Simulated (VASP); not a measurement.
# CoW3 (Pmm2) in VASP: single point with PBEsol

Aim: the single point of CoW3 with PBEsol.

Program: VASP 6.6.1. These are calculated values, not measurements. Logs are shortened: lines on timing, memory, paths and dates and some standing lists are left out, and cuts for length are marked.

## (1) The cell of the first run

The structure is orthorhombic, space group Pmm2 (No. 25). The conventional cell has a = 3.858 Å, b = 3.858 Å, c = 3.858 Å, α = 90.00°, β = 90.00°, γ = 90.00°. Within 3.6 Å of Co (site symmetry mm2) lie 12 W at 2.70 to 2.76 Å. Within 3.6 Å of W (site symmetry mm2) lie 4 Co at 2.70 to 2.76 Å and 8 W at 2.70 to 2.76 Å. Within 3.6 Å of W (site symmetry mm2) lie 4 Co at 2.73 Å and 8 W at 2.73 Å. Within 3.6 Å of W (site symmetry mm2) lie 8 W at 2.70 to 2.76 Å and 4 Co at 2.73 Å.

## (2) Single point, PBEsol (atom 2 (W) moved -0.040 Å along Cartesian [0 0 1])

Contents of INCAR:

```
SYSTEM = CoW3
PREC = Accurate
ENCUT = 520
EDIFF = 1E-7
ISMEAR = 0
SIGMA = 0.15
LREAL = .FALSE.
LASPH = .TRUE.
NELM = 80
ALGO = Fast
ISIF = 2
LWAVE = .FALSE.
LCHARG = .FALSE.
GGA = PS
NBANDS = 34
```

Contents of KPOINTS:

```
regular mesh
0
G
  12 12 12
  0 0 0
```

Contents of POSCAR:

```
CoW3
1.0
    3.8582449849      0.0000000000      0.0000000000
    0.0000000000      3.8582449849      0.0000000000
    0.0000000000      0.0000000000      3.8582449849
Co W
1 3
Direct
    0.0000000000      0.0000000000      0.0000000000
    0.0000000000      0.5000000000      0.4896325920
    0.5000000000      0.0000000000      0.5000000000
    0.5000000000      0.5000000000      0.0000000000
```

Potentials or basis: VASP PAW PBE potentials, release 64 (Co, W_sv).

Command:

```bash
> cat potpaw_PBE.64/Co/POTCAR potpaw_PBE.64/W_sv/POTCAR > POTCAR
> mpirun -np 1 vasp_std > vasp.out
```

OUTCAR:

```text
SYSTEM = CoW3
   PREC = Accurate
   ENCUT = 520
   EDIFF = 1E-7
   ISMEAR = 0
   LREAL = .FALSE.
   LASPH = .TRUE.
   NELM = 80
   ISIF = 2
   GGA = PS

 ion  position               nearest neighbor table
   1  0.000  0.000  0.000-   2 2.70   2 2.70   4 2.73   3 2.73   3 2.73   4 2.73   3 2.73   4 2.73
                             3 2.73   4 2.73   2 2.76   2 2.76
   2  0.000  0.500  0.490-   1 2.70   4 2.70   1 2.70   4 2.70   3 2.73   3 2.73   3 2.73   3 2.73
                             4 2.76   1 2.76   4 2.76   1 2.76
   3  0.500  0.000  0.500-   1 2.73   4 2.73   1 2.73   4 2.73   4 2.73   4 2.73   1 2.73   1 2.73
                             2 2.73   2 2.73   2 2.73   2 2.73
   4  0.500  0.500  0.000-   2 2.70   2 2.70   3 2.73   3 2.73   1 2.73   3 2.73   3 2.73   1 2.73
                             1 2.73   1 2.73   2 2.76   2 2.76

  LATTYP: Found a simple cubic cell.
 ALAT       =     3.8582449849

  Lattice vectors:

 A1 = (   3.8582449849,   0.0000000000,   0.0000000000)
 A2 = (   0.0000000000,   3.8582449849,   0.0000000000)
 A3 = (   0.0000000000,   0.0000000000,   3.8582449849)

Analysis of symmetry for initial positions (statically):
=====================================================================
 Subroutine PRICEL returns:
 Original cell was already a primitive cell.

 Routine SETGRP: Setting up the symmetry group for a
 simple cubic supercell.

 Subroutine GETGRP returns: Found  4 space group operations
 (whereof  4 operations were pure point group operations)
 out of a pool of 48 trial point group operations.

The static configuration has the point symmetry C_2v.

Analysis of symmetry for dynamics (positions and initial velocities):
=====================================================================
 Subroutine PRICEL returns:
 Original cell was already a primitive cell.

 Routine SETGRP: Setting up the symmetry group for a
 simple cubic supercell.

 Subroutine GETGRP returns: Found  4 space group operations
 (whereof  4 operations were pure point group operations)
 out of a pool of 48 trial point group operations.

The dynamic configuration has the point symmetry C_2v.

 Subroutine INISYM returns: Found  4 space group operations
 (whereof  4 operations are pure point group operations),
 and found     1 'primitive' translations

----------------------------------------------------------------------------------------

                                     Primitive cell

  volume of cell :      57.4340

  direct lattice vectors                    reciprocal lattice vectors
     3.858244985  0.000000000  0.000000000     0.259185201  0.000000000  0.000000000
     0.000000000  3.858244985  0.000000000     0.000000000  0.259185201  0.000000000
     0.000000000  0.000000000  3.858244985     0.000000000  0.000000000  0.259185201

  length of vectors
     3.858244985  3.858244985  3.858244985     0.259185201  0.259185201  0.259185201

  position of ions in fractional coordinates (direct lattice)
     0.000000000  0.000000000  0.000000000
     0.000000000  0.500000000  0.489632592
     0.500000000  0.000000000  0.500000000
     0.500000000  0.500000000  0.000000000

  ion indices of the primitive-cell ions
   primitive index   ion index
                 1           1
                 2           2
                 3           3
                 4           4

----------------------------------------------------------------------------------------

 KPOINTS: regular mesh

Automatic generation of k-mesh.
 Grid dimensions read from file:
 generate k-points for:   12   12   12

 Generating k-lattice:

  Cartesian coordinates                     Fractional coordinates (reciprocal lattice)
     0.021598767  0.000000000  0.000000000     0.083333333  0.000000000  0.000000000
     0.000000000  0.021598767  0.000000000     0.000000000  0.083333333  0.000000000
     0.000000000  0.000000000  0.021598767     0.000000000  0.000000000  0.083333333

  Length of vectors
     0.021598767  0.021598767  0.021598767

  Shift w.r.t. Gamma in fractional coordinates (k-lattice)
     0.000000000  0.000000000  0.000000000

 Subroutine IBZKPT returns following result:
 ===========================================

 Found    343 irreducible k-points:

 Following reciprocal coordinates:
            Coordinates               Weight
  0.000000  0.000000  0.000000      1.000000
  0.083333  0.000000  0.000000      2.000000
  0.000000  0.083333  0.000000      2.000000
  0.000000  0.000000  0.083333      2.000000
  0.166667  0.000000  0.000000      2.000000
  0.000000  0.166667  0.000000      2.000000
[... 16 lines left out ...]
  0.166667  0.083333  0.000000      4.000000
  0.000000  0.166667  0.083333      4.000000
 [... further k-points ...]
   k-points           NKPTS =    343   k-points in BZ     NKDIM =    343   number of bands    NBANDS=     34
   number of dos      NEDOS =    301   number of ions     NIONS =      4
   total plane-waves  NPLWV =  27000
   dimension x,y,z NGX =    30 NGY =   30 NGZ =   30
   dimension x,y,z NGXF=    60 NGYF=   60 NGZF=   60
   ions per type =               1   3
   NGX,Y,Z   is equivalent  to a cutoff of  12.93, 12.93, 12.93 a.u.
   NGXF,Y,Z  is equivalent  to a cutoff of  25.85, 25.85, 25.85 a.u.
 SYSTEM =  CoW3
   PREC   = accura    normal or accurate (medium, high low for compatibility)
   ISTART =      0    job   : 0-new  1-cont  2-samecut
   ICHARG =      2    charge: 1-file 2-atom 10-const
   ISPIN  =      1    spin polarized calculation?
   LNONCOLLINEAR =      F non collinear calculations
   LSORBIT =      F    spin-orbit coupling
   LASPH  =      T    aspherical Exc in radial PAW
   ENCUT  =  520.0 eV  38.22 Ry    6.18 a.u.   7.17  7.17  7.17*2*pi/ulx,y,z
   NELM   =     80;   NELMIN=  2; NELMDL= -5     # of ELM steps
   EDIFF  = 0.1E-06   stopping-criterion for ELM
   LREAL  =      F    real-space projection
   EDIFFG = 0.1E-05   stopping-criterion for IOM
   NSW    =      0    number of steps for IOM
   IBRION =     -1    ionic relax: 0-MD 1-quasi-New 2-CG
   NFREE  =      0    steps in history (QN), initial steepest desc. (CG)
   ISIF   =      2    stress and relaxation
   ISYM   =      2    0-nonsym 1-usesym 2-fastsym
   POTIM  = 0.5000    time-step for ionic-motion
   TEBEG  =    0.0;   TEEND  =   0.0 temperature during run
   PSTRESS=    0.0 pullay stress
   NELECT =      51.0000    total number of electrons
   NUPDOWN=      -1.0000    fix difference up-down
   EMIN   =  10.00;   EMAX   =-10.00  energy-range for DOS
   EFERMI =   0.00;   METHOD = LEGACY
   ISMEAR =     0;   SIGMA  =   0.15  broadening in eV -4-tet -1-fermi 0-gaus
   EFERMI_NEDOS =   21; number of points for ismear=-14 and -15
   IALGO  =     68    algorithm
   IMIX   =      4    mixing-type and parameters
     AMIX     =   0.40;   BMIX     =  1.00
     AMIX_MAG =   1.60;   BMIX_MAG =  1.00
  volume/ion in A,a.u.               =      14.36        96.90
  Fermi-wavevector in a.u.,A,eV,Ry     =   1.573530  2.973541 33.687989  2.475997
  Thomas-Fermi vector in A             =   2.674801
   LORBIT       =      0    0 simple, 1 ext, 2 COOP (PROOUT), +10 PAW based schemes
   GGA     = PS    functional components
   LHFCALC =     F    Hartree Fock is set to
   AEXX    =    0.0000 exact exchange contribution
   IVDW    =     0    specifies the selected vdW correction
   LEPSILON=     F    determine dielectric tensor
   LRPA    =     F    only Hartree local field effects (RPA)
 non-spin polarized calculation
 RMM-DIIS sequential band-by-band and
 Gauss-broadening in eV      SIGMA  =   0.15
  energy-cutoff  :      520.00
  volume of cell :       57.43
 maximum number of plane-waves:      1568
 NGX is ok and might be reduce to    30
   NGX = 15   NGY = 15   NGZ = 15

 number of electron      51.0000019 magnetization

 Free energy of the ion-electron system (eV)
  ---------------------------------------------------
  ext. energy  EPLUGINS =         0.00000000
  ---------------------------------------------------
  free energy    TOTEN  =       -48.14446417 eV

  energy without entropy =      -48.09190129  energy(sigma->0) =      -48.11818273

 E-fermi :  10.8100     XC(G=0): -13.8109

 val. band max:       10.8050227116   @ k =  -0.2500   0.4167   0.5000
 cond. band min:      10.8100983356   @ k =   0.1667   0.0833   0.5000
 fundamental gap:      0.0050756240
 Fermi energy:        10.8099783908

 k-point     1 :       0.0000    0.0000    0.0000
  band No.  band energies     occupation
      1     -62.7811      2.00000
      2     -62.5930      2.00000
      3     -62.5906      2.00000
      4     -27.5373      2.00000
      5     -27.5361      2.00000
      6     -27.5357      2.00000
[... 26 lines left out ...]
     33      16.8184      0.00000
     34      17.6915      0.00000

 k-point     2 :       0.0833    0.0000    0.0000
  band No.  band energies     occupation
      1     -62.7782      2.00000
      2     -62.5948      2.00000
      3     -62.5917      2.00000
      4     -27.5274      2.00000
      5     -27.5253      2.00000
      6     -27.5182      2.00000
[... 26 lines left out ...]
     33      16.6196      0.00000
     34      17.6567      0.00000

 k-point     3 :       0.0000    0.0833    0.0000
  band No.  band energies     occupation
      1     -62.7782      2.00000
      2     -62.5959      2.00000
      3     -62.5906      2.00000
      4     -27.5265      2.00000
      5     -27.5253      2.00000
      6     -27.5190      2.00000
[... 26 lines left out ...]
     33      16.6165      0.00000
     34      17.6486      0.00000
[... 704 lines left out ...]
 k-point    23 :       0.1667    0.0833    0.0000
  band No.  band energies     occupation
      1     -62.7672      2.00000
      2     -62.6037      2.00000
      3     -62.5937      2.00000
      4     -27.5176      2.00000
      5     -27.4833      2.00000
      6     -27.4243      2.00000
[... 26 lines left out ...]
     33      15.8940      0.00000
     34      17.8854      0.00000

 k-point    24 :       0.0000    0.1667    0.0833
  band No.  band energies     occupation
      1     -62.7672      2.00000
      2     -62.6049      2.00000
      3     -62.5925      2.00000
      4     -27.5164      2.00000
      5     -27.4844      2.00000
      6     -27.4239      2.00000
[... 26 lines left out ...]
     33      15.8925      0.00000
     34      17.5355      0.00000

 [... further k-points ...]

------------------------ aborting loop because EDIFF is reached ----------------------------------------

  FORCE on cell =-STRESS in cart. coord.  units (eV):
  Direction    XX          YY          ZZ          XY          YZ          ZX
  --------------------------------------------------------------------------------------
  -------------------------------------------------------------------------------------
  Total        0.2895245      0.2508213      0.2519142      0.0000000      0.0000000      0.0000000
  in kB        8.0765605      6.9968987      7.0273865      0.0000000      0.0000000      0.0000000
  external PRESSURE =       7.3669486 kB  Pullay stress =       0.0000000 kB

 VOLUME and BASIS-vectors are now :
 -----------------------------------------------------------------------------
  energy-cutoff  :      520.00
  volume of cell :       57.43
      direct lattice vectors                 reciprocal lattice vectors
     3.858244985  0.000000000  0.000000000     0.259185201  0.000000000  0.000000000
     0.000000000  3.858244985  0.000000000     0.000000000  0.259185201  0.000000000
     0.000000000  0.000000000  3.858244985     0.000000000  0.000000000  0.259185201

 POSITION                                       TOTAL-FORCE (eV/Angst)
 -----------------------------------------------------------------------------------
      0.00000      0.00000      0.00000         0.000000      0.000000     -0.185904
      0.00000      1.92912      1.88912         0.000000      0.000000      0.554868
      1.92912      0.00000      1.92912         0.000000      0.000000      0.035562
      1.92912      1.92912      0.00000         0.000000      0.000000     -0.404525
 -----------------------------------------------------------------------------------
    total drift:                                0.000000      0.000000     -0.000016

  FREE ENERGIE OF THE ION-ELECTRON SYSTEM (eV)
  ---------------------------------------------------
  free  energy   TOTEN  =       -48.1444641651 eV

  energy  without entropy=      -48.0919012936  energy(sigma->0) =      -48.11818273
```

Run time: 7 min. Hardware: 1 thread of Intel Xeon 6975P-C (Granite Rapids), shared host; peak memory 0.6 GiB.

Results:

```
Free energy            : -48.1445 eV
Pressure               : 0.7 GPa
Largest force          : 0.555 eV/Å
Band gap on the k mesh : zero (an odd number of electrons rules out a gap without spin polarisation)
```

Forces on the atoms (eV/Å):
```
Co   0.000  0.000 -0.186
W    0.000  0.000  0.555
W    0.000  0.000  0.036
W    0.000  0.000 -0.405
```

Levels at points of the mesh, in eV from the Fermi level:
```tsv
k point	band 22	band 23	band 24	band 25	band 26	band 27	band 28	band 29
(0.00, 0.00, 0.00)	-1.11	0.41	0.42	2.99	3.01	3.01	3.17	3.18
(0.50, 0.00, 0.00)	-1.97	-1.06	0.04	0.26	0.27	0.66	1.01	1.86
(0.00, 0.50, 0.00)	-1.97	-1.06	0.06	0.26	0.26	0.66	1.01	1.90
(0.00, 0.00, 0.50)	-1.97	-1.07	0.06	0.26	0.26	0.67	1.01	1.89
(0.50, 0.50, 0.00)	-2.02	-1.98	-1.85	-0.98	0.54	0.59	1.02	1.07
(0.00, 0.50, 0.50)	-2.04	-2.03	-1.85	-0.98	0.58	0.60	1.01	1.02
(0.50, 0.00, 0.50)	-2.04	-2.01	-1.85	-0.97	0.59	0.59	1.02	1.02
(0.50, 0.50, 0.50)	-0.87	-0.86	-0.85	0.53	0.53	0.54	1.28	2.56
```

Caveat: the cell differs from its parent crystal (atom 2 (W) moved -0.040 Å along Cartesian [0 0 1]); the PAW data sets were made with another functional, which shifts forces and pressure a little; spin-orbit coupling is left out, which moves the levels of the heavy elements; the run has no spin polarisation.
